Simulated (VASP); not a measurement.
# Rh (Fm-3m) in VASP: notebook, part 2 of 2

VASP 6.6.1. The steps go on from the part before.

## (4) Single point, PBEsol

This run uses another cell than the first one, of 13.67 Å³/atom.

The input, INCAR:

```
SYSTEM = Rh
PREC     = Accurate       ! precision mode
ENCUT    = 500            ! plane-wave cutoff, eV
EDIFF    = 1E-6           ! SCF threshold, eV
ISMEAR   = 0              ! smearing method
SIGMA    = 0.1            ! smearing width, eV
LREAL    = .FALSE.        ! projectors in reciprocal space
LASPH    = .TRUE.         ! aspherical terms in the spheres
NELM     = 120            ! most SCF steps
ALGO     = Normal         ! electronic algorithm
ISIF     = 2              ! what is computed and relaxed
LWAVE    = .FALSE.        ! write WAVECAR
LCHARG   = .FALSE.        ! write CHGCAR
GGA      = PS             ! functional
NBANDS   = 14             ! bands
GGA_COMPAT= .FALSE.
```

The input, KPOINTS:

```
Automatic mesh
0
G
  15 15 15
  0 0 0
```

The input, POSCAR:

```
Rh
1.0
    0.0000000000      1.8978500000      1.8978500000
    1.8978500000      0.0000000000      1.8978500000
    1.8978500000      1.8978500000      0.0000000000
Rh
1
Direct
    0.0000000000      0.0000000000      0.0000000000
```

Potentials or basis: VASP PAW PBE potentials, release 64 (Rh_pv).

Run with:

```bash
cat potpaw_PBE.64/Rh_pv/POTCAR > POTCAR
mpirun -np 1 vasp_std > vasp.out
```

OUTCAR:

```text
SYSTEM = Rh
   PREC = Accurate
   ENCUT = 500
   EDIFF = 1E-6
   ISMEAR = 0
   LREAL = .FALSE.
   LASPH = .TRUE.
   NELM = 120
   ISIF = 2
   GGA = PS

 ion  position               nearest neighbor table
   1  0.000  0.000  0.000-

  LATTYP: Found a face centered cubic cell.
 ALAT       =     3.7957000000

  Lattice vectors:

 A1 = (   0.0000000000,   1.8978500000,   1.8978500000)
 A2 = (   1.8978500000,   0.0000000000,   1.8978500000)
 A3 = (   1.8978500000,   1.8978500000,   0.0000000000)

[... 585 lines left out ...]
     14      33.5059      0.00000

 [... further k-points ...]

------------------------ aborting loop because EDIFF is reached ----------------------------------------

  FORCE on cell =-STRESS in cart. coord.  units (eV):
  Direction    XX          YY          ZZ          XY          YZ          ZX
  --------------------------------------------------------------------------------------
  -------------------------------------------------------------------------------------
  Total       -0.3091809     -0.3091809     -0.3091809     -0.0000000     -0.0000000     -0.0000000
  in kB      -36.2332761    -36.2332761    -36.2332761     -0.0000000     -0.0000000     -0.0000000
  external PRESSURE =     -36.2332761 kB  Pullay stress =       0.0000000 kB

 VOLUME and BASIS-vectors are now :
 -----------------------------------------------------------------------------
  energy-cutoff  :      500.00
  volume of cell :       13.67
      direct lattice vectors                 reciprocal lattice vectors
     0.000000000  1.897850000  1.897850000    -0.263456016  0.263456016  0.263456016
     1.897850000  0.000000000  1.897850000     0.263456016 -0.263456016  0.263456016
     1.897850000  1.897850000  0.000000000     0.263456016  0.263456016 -0.263456016

 POSITION                                       TOTAL-FORCE (eV/Angst)
 -----------------------------------------------------------------------------------
      0.00000      0.00000      0.00000         0.000000      0.000000      0.000000
 -----------------------------------------------------------------------------------
    total drift:                                0.000000      0.000000      0.000000

  FREE ENERGIE OF THE ION-ELECTRON SYSTEM (eV)
  ---------------------------------------------------
  free  energy   TOTEN  =        -8.1396943388 eV

  energy  without entropy=       -8.1328562780  energy(sigma->0) =       -8.13627531
```

OSZICAR:

```text
N       E                     dE             d eps       ncg     rms          rms(c)
DAV:   1     0.113989912200E+03    0.11399E+03   -0.85483E+03  3388   0.111E+03
DAV:   2    -0.729230849635E+01   -0.12128E+03   -0.11570E+03  3678   0.333E+02
DAV:   3    -0.877392413608E+01   -0.14816E+01   -0.14793E+01  4074   0.405E+01
DAV:   4    -0.877940331633E+01   -0.54792E-02   -0.54786E-02  3792   0.251E+00
DAV:   5    -0.877945082026E+01   -0.47504E-04   -0.47503E-04  3966   0.207E-01    0.112E+01
DAV:   6    -0.816595027854E+01    0.61350E+00   -0.10079E+00  3576   0.140E+01    0.345E+00
DAV:   7    -0.814463591354E+01    0.21314E-01   -0.21932E-02  3828   0.177E+00    0.159E+00
DAV:   8    -0.813989042483E+01    0.47455E-02   -0.41634E-03  3588   0.884E-01    0.223E-01
DAV:   9    -0.813968947356E+01    0.20095E-03   -0.14101E-04  3510   0.166E-01    0.220E-02
DAV:  10    -0.813969412821E+01   -0.46546E-05   -0.23489E-06  3824   0.181E-02    0.439E-03
DAV:  11    -0.813969433877E+01   -0.21056E-06   -0.34793E-07  1854   0.826E-03
   1 F= -.81396943E+01 E0= -.81362753E+01  d E =-.683806E-02
```

stdout:

```text
POSCAR found type information on POSCAR Rh
 POSCAR found :  1 types and       1 ions
 scaLAPACK will be used
 -----------------------------------------------------------------------------
|                                                                             |
|                                                                             |
|     You enforced a specific xc type in the INCAR file but a different       |
|     I HOPE YOU KNOW WHAT YOU ARE DOING!                                     |
|                                                                             |
 -----------------------------------------------------------------------------

 LDA part: xc-table for (Slater+PW92), standard interpolation
 POSCAR, INCAR and KPOINTS ok, starting setup
 FFT: planning ... GRIDC
 FFT: planning ... GRID_SOFT
 FFT: planning ... GRID
 WAVECAR not read
 entering main loop
```

It took 14 s on 1 thread of Intel Xeon 8481C, shared host; peak memory 0.14 GiB.

Results:

```yaml
Free_energy: -8.1397 eV
Pressure: -3.6 GPa
Band_gap_on_the_k_mesh: zero (an odd number of electrons rules out a gap without spin polarisation)
```

Caveat: the cell stands under tension; the PAW data sets were made with another functional, which shifts forces and pressure a little.

## (5) Single point, PBEsol

This run uses another cell than the first one, of 12.85 Å³/atom.

The input, INCAR:

```
SYSTEM = Rh
PREC     = Accurate       ! precision mode
ENCUT    = 500            ! plane-wave cutoff, eV
EDIFF    = 1E-6           ! SCF threshold, eV
ISMEAR   = 0              ! smearing method
SIGMA    = 0.1            ! smearing width, eV
LREAL    = .False.        ! projectors in reciprocal space
LASPH    = .True.         ! aspherical terms in the spheres
NELM     = 120            ! most SCF steps
ALGO     = Normal         ! electronic algorithm
ISIF     = 2              ! what is computed and relaxed
LWAVE    = .False.        ! write WAVECAR
LCHARG   = .True.         ! write CHGCAR
GGA      = PS             ! functional
LELF     = .True.         ! ELF
LVHAR    = .True.       
NBANDS   = 14             ! bands
GGA_COMPAT= .False.
```

The input, KPOINTS:

```
Automatic mesh
0
Gamma
  15 15 15
  0 0 0
```

The input, POSCAR:

```
Rh
1.0
    0.0000000000      1.8591074964      1.8591074964
    1.8591074964      0.0000000000      1.8591074964
    1.8591074964      1.8591074964      0.0000000000
Rh
1
Direct
    0.0000000000      0.0000000000      0.0000000000
```

Run with:

```bash
cat potpaw_PBE.64/Rh_pv/POTCAR > POTCAR
mpirun -np 1 vasp_std > vasp.out
```

It took 17 s on 1 thread of Intel Xeon 8481C, shared host; peak memory 0.14 GiB.

The run converged. Its results:

| Item | Value |
| --- | --- |
| Free energy | -8.1094 eV |
| Pressure | 16.5 GPa |
| Band gap on the k mesh | zero (an odd number of electrons rules out a gap without spin polarisation) |

Levels at points of the mesh, in eV from the Fermi level:
```tsv
k point	band 4	band 5	band 6	band 7	band 8	band 9	band 10	band 11
(0.00, 0.00, 0.00)	-8.58	-3.46	-3.46	-3.46	-1.12	-1.12	15.84	20.13
```

Caveat: the cell stands under pressure; the PAW data sets were made with another functional, which shifts forces and pressure a little.

## (6) Summary

```csv
cell,gap on the mesh (eV),pressure (GPa)
"a = 2.657 Å, angles 60.0°, 1 atom",none,5.5
"a = 2.711 Å, angles 60.0°, 1 atom",none,-11.2
"a = 2.684 Å, angles 60.0°, 1 atom",none,-3.6
"a = 2.629 Å, angles 60.0°, 1 atom",none,16.5
```

Alike in all rows: task single point; level PBEsol; potentials or basis VASP PAW PBE potentials, release 64 (Rh_pv); no spin polarisation; k mesh 15 × 15 × 15; cutoff (eV) 500; smearing gaussian 0.1 eV.

Caveats: the PAW data sets were made with another functional, which shifts forces and pressure a little; the cell stands under pressure (at least some runs); the cell stands under tension (at least some runs).

Total energies depend on the potentials used, so only differences within one code and one set of settings carry meaning.
